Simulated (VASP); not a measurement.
# BaH4: single point with PBE

BaH4:

```
Ba H
1.0
    -1.84415    1.84415    3.12625
     1.84415   -1.84415    3.12625
     1.84415    1.84415   -3.12625
Ba H
1 4
Direct
  0.00000 0.00000 0.00000
  0.75000 0.25000 0.50000
  0.25000 0.75000 0.50000
  0.43729 0.43729 0.00000
  0.56271 0.56271 0.00000
```

- Program: VASP 6.6.1
- Task: single point
- Functional: PBE
- Potentials or basis: VASP PAW PBE potentials, release 64 (Ba_sv, H)
- Cutoff: 500 eV
- k mesh: 10 × 10 × 10
- Occupations: gaussian, width 0.03 eV
- Spin: no spin polarisation
- Dipole correction: no
- Further INCAR settings: ALGO = Normal; EDIFF = 1e-06; NBANDS = 15

* Pressure: 27.1 GPa
* Largest force: 0.027 eV/Å
* Band gap on the k mesh: 1.32 eV (least direct gap 1.36 eV)

Forces on the atoms (eV/Å):
```
Ba   0.000  0.000  0.000
H    0.000  0.000  0.000
H    0.000  0.000  0.000
H    0.000  0.000  0.027
H    0.000  0.000 -0.027
```

Stress tensor (GPa, compression positive):
```
27.21  0.00  0.00
 0.00 27.21  0.00
 0.00  0.00 26.97
```

Levels at points of the mesh, in eV from the valence-band top:
```tsv
k point	band 4	band 5	band 6	band 7	band 8	band 9	band 10	band 11
(0.00, 0.00, 0.00)	-11.04	-9.24	-1.98	-0.26	2.27	3.57	3.57	4.15
(0.50, 0.00, 0.00)	-11.04	-6.85	-4.17	-0.05	1.32	3.12	7.16	7.25
(0.50, 0.50, 0.00)	-11.49	-9.05	-3.82	0.00	3.68	5.42	6.71	8.28
(0.50, 0.50, 0.50)	-11.38	-8.85	-2.82	-0.85	6.26	8.24	8.24	8.29
```

It took 38 s on 1 thread of Intel Xeon 8481C (shared host), peak memory 0.21 GiB.

Caveat: the cell stands under pressure; spin-orbit coupling is left out, which moves the levels of the heavy elements. A k mesh can miss the band edges.
